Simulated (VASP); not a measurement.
# CaSe (Pm-3m) in VASP: elastic constants with LDA

Aim: the elastic constants of CaSe with LDA.

Program: VASP 6.6.1. These are calculated values, not measurements. Logs are shortened: lines on timing, memory, paths and dates and some standing lists are left out, and cuts for length are marked.

### Step 1. The cell of the first run

It takes space group Pm-3m (No. 221, cubic). Conventional cell: a = 3.475 Å, b = 3.475 Å, c = 3.475 Å, α = 90.00°, β = 90.00°, γ = 90.00°. Within 4.0 Å of Ca (site symmetry m-3m) lie 8 Se at 3.01 Å and 6 Ca at 3.48 Å. Se (site symmetry m-3m) has 8 Ca at 3.01 Å and 6 Se at 3.48 Å within 4.0 Å.

### Step 2. Elastic constants, LDA

File INCAR:

```
  ALGO = Normal
  EDIFF = 1E-8
  ENCUT = 600
  IBRION = 6
  ISIF = 3
  ISMEAR = 0
  LASPH = True
  LCHARG = False
  LREAL = False
  LWAVE = False
  NBANDS = 15
  NELM = 80
  NFREE = 2
  NSW = 1
  POTIM = 0.015
  PREC = Accurate
  SIGMA = 0.01
```

File KPOINTS:

```
k-points
0
Gamma
  10 10 10
```

File POSCAR:

```
CaSe
1.0
    3.4751000000      0.0000000000      0.0000000000
    0.0000000000      3.4751000000      0.0000000000
    0.0000000000      0.0000000000      3.4751000000
Ca Se
1 1
Direct
    0.0000000000      0.0000000000      0.0000000000
    0.5000000000      0.5000000000      0.5000000000
```

Potentials or basis: VASP PAW LDA potentials, release 64 (Ca_sv, Se).

Launch:

```sh
$ cat potpaw_LDA.64/Ca_sv/POTCAR potpaw_LDA.64/Se/POTCAR > POTCAR
$ mpirun -np 1 vasp_std > vasp.out
```

OUTCAR:

```text
EDIFF = 1E-8
   ENCUT = 600
   IBRION = 6
   ISIF = 3
   ISMEAR = 0
   LASPH = True
   LREAL = False
   NELM = 80
   NFREE = 2
   NSW = 1
   POTIM = 0.015
   PREC = Accurate

 ion  position               nearest neighbor table
   1  0.000  0.000  0.000-
   2  0.500  0.500  0.500-

  LATTYP: Found a simple cubic cell.
 ALAT       =     3.4751000000

  Lattice vectors:

 A1 = (   3.4751000000,   0.0000000000,   0.0000000000)
 A2 = (   0.0000000000,   3.4751000000,   0.0000000000)
 A3 = (   0.0000000000,   0.0000000000,   3.4751000000)

Analysis of symmetry for initial positions (statically):
=====================================================================
 Subroutine PRICEL returns:
 Original cell was already a primitive cell.

 Routine SETGRP: Setting up the symmetry group for a
 simple cubic supercell.

 Subroutine GETGRP returns: Found 48 space group operations
 (whereof 48 operations were pure point group operations)
 out of a pool of 48 trial point group operations.

The static configuration has the point symmetry O_h .

Analysis of symmetry for dynamics (positions and initial velocities):
=====================================================================
 Subroutine PRICEL returns:
 Original cell was already a primitive cell.

 Routine SETGRP: Setting up the symmetry group for a
 simple cubic supercell.

 Subroutine GETGRP returns: Found 48 space group operations
 (whereof 48 operations were pure point group operations)
 out of a pool of 48 trial point group operations.

The dynamic configuration has the point symmetry O_h .

 Subroutine INISYM returns: Found 48 space group operations
 (whereof 48 operations are pure point group operations),
 and found     1 'primitive' translations

----------------------------------------------------------------------------------------

                                     Primitive cell

  volume of cell :      41.9664

  direct lattice vectors                    reciprocal lattice vectors
     3.475100000  0.000000000  0.000000000     0.287761503  0.000000000  0.000000000
     0.000000000  3.475100000  0.000000000     0.000000000  0.287761503  0.000000000
     0.000000000  0.000000000  3.475100000     0.000000000  0.000000000  0.287761503

  length of vectors
     3.475100000  3.475100000  3.475100000     0.287761503  0.287761503  0.287761503

  position of ions in fractional coordinates (direct lattice)
     0.000000000  0.000000000  0.000000000
     0.500000000  0.500000000  0.500000000

  ion indices of the primitive-cell ions
   primitive index   ion index
                 1           1
                 2           2

----------------------------------------------------------------------------------------

 KPOINTS: k-points

Automatic generation of k-mesh.
 Grid dimensions read from file:
 generate k-points for:   10   10   10

 Generating k-lattice:

  Cartesian coordinates                     Fractional coordinates (reciprocal lattice)
     0.028776150  0.000000000  0.000000000     0.100000000  0.000000000  0.000000000
     0.000000000  0.028776150  0.000000000     0.000000000  0.100000000  0.000000000
     0.000000000  0.000000000  0.028776150     0.000000000  0.000000000  0.100000000

  Length of vectors
[... 111 lines left out ...]
  --------------------------------------------------------------------------------------
  -------------------------------------------------------------------------------------
  Total        1.1886108      1.1886108      1.1886108     -0.0000000     -0.0000000     -0.0000000
  in kB       45.3783112     45.3783112     45.3783112     -0.0000000     -0.0000000     -0.0000000
  external PRESSURE =      45.3783112 kB  Pullay stress =       0.0000000 kB
[... 89 lines left out ...]
  FREE ENERGIE OF THE ION-ELECTRON SYSTEM (eV)
  ---------------------------------------------------
  free  energy   TOTEN  =        -9.8825225062 eV

  energy  without entropy=       -9.8825225062  energy(sigma->0) =       -9.88252251

[... ionic steps 4 to 14 ...]

--------------------------------------- Ionic step       15  -------------------------------------------

 number of electron      15.9999997 magnetization

------------------------ aborting loop because EDIFF is reached ----------------------------------------
[... 67 lines left out ...]
--------------------------------------- Ionic step       17  -------------------------------------------

 number of electron      15.9999998 magnetization

 Free energy of the ion-electron system (eV)
  ---------------------------------------------------
  ext. energy  EPLUGINS =         0.00000000
  ---------------------------------------------------
  free energy    TOTEN  =        -9.90629982 eV

  energy without entropy =       -9.90629982  energy(sigma->0) =       -9.90629982

 E-fermi :   5.5690     XC(G=0): -10.4944

 val. band max:        5.4022795398   @ k =   0.0000   0.5000   0.5000
 cond. band min:       5.7566436319   @ k =   0.5000   0.5000   0.0000
 fundamental gap:      0.3543640921
 Fermi energy:         5.5689866785

 k-point     1 :       0.0000    0.0000    0.0000
  band No.  band energies     occupation
      1     -35.2369      2.00000
      2     -16.4642      2.00000
      3     -16.4641      2.00000
      4     -16.4641      2.00000
      5      -8.4043      2.00000
      6       4.4085      2.00000
      7       4.4101      2.00000
      8       4.4101      2.00000
      9       5.9137      0.00000
     10       5.9165      0.00000
     11       8.1430      0.00000
     12       9.8970      0.00000
     13       9.8975      0.00000
     14       9.8975      0.00000
[... 401 lines left out ...]
      2     -16.6737      2.00000
      3     -16.4726      2.00000
      4     -16.4659      2.00000
      5      -7.6681      2.00000
      6       1.0236      2.00000
      7       3.6125      2.00000
      8       3.7930      2.00000
      9       6.9725      0.00000
     10       8.6740      0.00000
     11       9.1709      0.00000
     12      10.2034      0.00000
     13      10.5196      0.00000
     14      11.8768      0.00000
     15      13.3638      0.00000

 [... further k-points ...]

------------------------ aborting loop because EDIFF is reached ----------------------------------------

  FORCE on cell =-STRESS in cart. coord.  units (eV):
  Direction    XX          YY          ZZ          XY          YZ          ZX
  --------------------------------------------------------------------------------------
  -------------------------------------------------------------------------------------
  Total        1.1895145      1.1900008      1.1900008      0.0000000     -0.0000000     -0.0000000
  in kB       45.4128138     45.4313792     45.4313792      0.0000000     -0.0000000     -0.0000000
  external PRESSURE =      45.4251907 kB  Pullay stress =       0.0000000 kB
[... 17 lines left out ...]
  FREE ENERGIE OF THE ION-ELECTRON SYSTEM (eV)
  ---------------------------------------------------
  free  energy   TOTEN  =        -9.9062998191 eV

  energy  without entropy=       -9.9062998191  energy(sigma->0) =       -9.90629982

 INTERNAL STRAIN TENSORS FROM STRAINED CELLS
 ============================================

 INTERNAL STRAIN TENSOR FOR ION    1 for displacements in x,y,z  (eV/Angst):
          X           Y           Z          XY          YZ          ZX
  --------------------------------------------------------------------------------
  x     0.00000     0.00000     0.00000     0.00000     0.00000    -0.00000
  y     0.00000     0.00000     0.00000     0.00000     0.00000     0.00000
  z     0.00000     0.00000     0.00000     0.00000     0.00000     0.00000

 INTERNAL STRAIN TENSORS FROM DISPLACED ATOMS
 ============================================

 INTERNAL STRAIN TENSOR FOR ION    1 for displacements in x,y,z  (eV/Angst):
          X           Y           Z          XY          YZ          ZX
  --------------------------------------------------------------------------------
  x     0.00000     0.00000     0.00000     0.00000     0.00000     0.00000
  y     0.00000     0.00000     0.00000     0.00000     0.00000     0.00000
  z     0.00000     0.00000     0.00000     0.00000     0.00000     0.00000

 INTERNAL STRAIN TENSOR FOR ION    2 for displacements in x,y,z  (eV/Angst):
          X           Y           Z          XY          YZ          ZX
  --------------------------------------------------------------------------------
  x     0.00000     0.00000     0.00000     0.00000     0.00000     0.00000
  y     0.00000     0.00000     0.00000     0.00000     0.00000     0.00000
  z     0.00000     0.00000     0.00000     0.00000     0.00000     0.00000

 Eigenvectors and eigenvalues of the dynamical matrix
 ----------------------------------------------------

   1 f  =    4.210279 THz    26.453966 2PiTHz  140.439806 cm-1    17.412309 meV
             X         Y         Z           dx          dy          dz
      0.000000  0.000000  0.000000    -0.000000    0.814988    0.000000
      1.737550  1.737550  1.737550    -0.000000   -0.579478    0.000000
[... 21 lines left out ...]
   6 f/i=    0.003957 THz     0.024865 2PiTHz    0.132005 cm-1     0.016367 meV
             X         Y         Z           dx          dy          dz
      0.000000  0.000000  0.000000     0.000000    0.000000   -0.579478
      1.737550  1.737550  1.737550    -0.000000    0.000000   -0.814988

--------------------------------------------------------------------------------------------------------

 ELASTIC MODULI CONTR FROM IONIC RELAXATION (kBar)
 Direction    XX          YY          ZZ          XY          YZ          ZX
 --------------------------------------------------------------------------------
 XX           0.0000      0.0000      0.0000      0.0000      0.0000      0.0000
 YY           0.0000      0.0000      0.0000      0.0000      0.0000      0.0000
 ZZ           0.0000      0.0000      0.0000      0.0000      0.0000      0.0000
 XY           0.0000      0.0000      0.0000      0.0000      0.0000      0.0000
 YZ           0.0000      0.0000      0.0000      0.0000      0.0000      0.0000
 ZX           0.0000      0.0000      0.0000      0.0000      0.0000      0.0000
 --------------------------------------------------------------------------------

 TOTAL ELASTIC MODULI (kBar)
 Direction    XX          YY          ZZ          XY          YZ          ZX
 --------------------------------------------------------------------------------
 XX        1995.0990    120.7412    120.7412      0.0000      0.0000     -0.0000
 YY         120.7412   1995.0990    120.7412      0.0000     -0.0000     -0.0000
 ZZ         120.7412    120.7412   1995.0990     -0.0000     -0.0000      0.0000
 XY           0.0000      0.0000     -0.0000     60.4753      0.0000      0.0000
 YZ           0.0000     -0.0000     -0.0000      0.0000     60.4753      0.0000
 ZX          -0.0000     -0.0000      0.0000      0.0000      0.0000     60.4753
 --------------------------------------------------------------------------------
```

Wall time 13 min (1 thread of Intel Xeon 6975P-C (Granite Rapids), shared host); peak memory 0.48 GiB.

What came out:

- Elastic constants C11, C12, C44: 204, 17, 6 GPa
- Voigt bulk modulus: 79 GPa
- Highest phonon frequency at Γ, LO-TO splitting left out: 140 cm⁻¹

Phonon frequencies in cm⁻¹ (negative: imaginary):
| q point | frequencies |
| --- | --- |
| (0.000, 0.000, 0.000) | 0 0 0 140 140 140 |

Elastic tensor in Voigt notation (GPa, in the Cartesian axes of the cell as first typed):
```
204  17  17   0   0   0
 17 204  17   0   0   0
 17  17 204   0   0   0
  0   0   0   6   0   0
  0   0   0   0   6   0
  0   0   0   0   0   6
```

Clamped-ion elastic tensor (GPa):
```
204  17  17   0   0   0
 17 204  17   0   0   0
 17  17 204   0   0   0
  0   0   0   6   0   0
  0   0   0   0   6   0
  0   0   0   0   0   6
```

Note on the elastic constants: the cell is under a pressure of 4.5 GPa, the mean of the first three numbers on the first "in kB" line of OUTCAR. By the convention of its IBRION = 6 tables, VASP leaves the pressure out of the nine constants of the upper-left block (C11, C12, …, C33). The slopes of stress against strain, which give the moduli and decide stability, include it. So 4.5 GPa was added to those nine, and the others, such as C44, are unchanged. That makes C11 204 GPa in place of 200, and the Voigt bulk modulus 79 GPa in place of 75. The table in the OUTCAR excerpt is as VASP printed it.

Caveat: the cell is under stress, which shifts elastic constants.
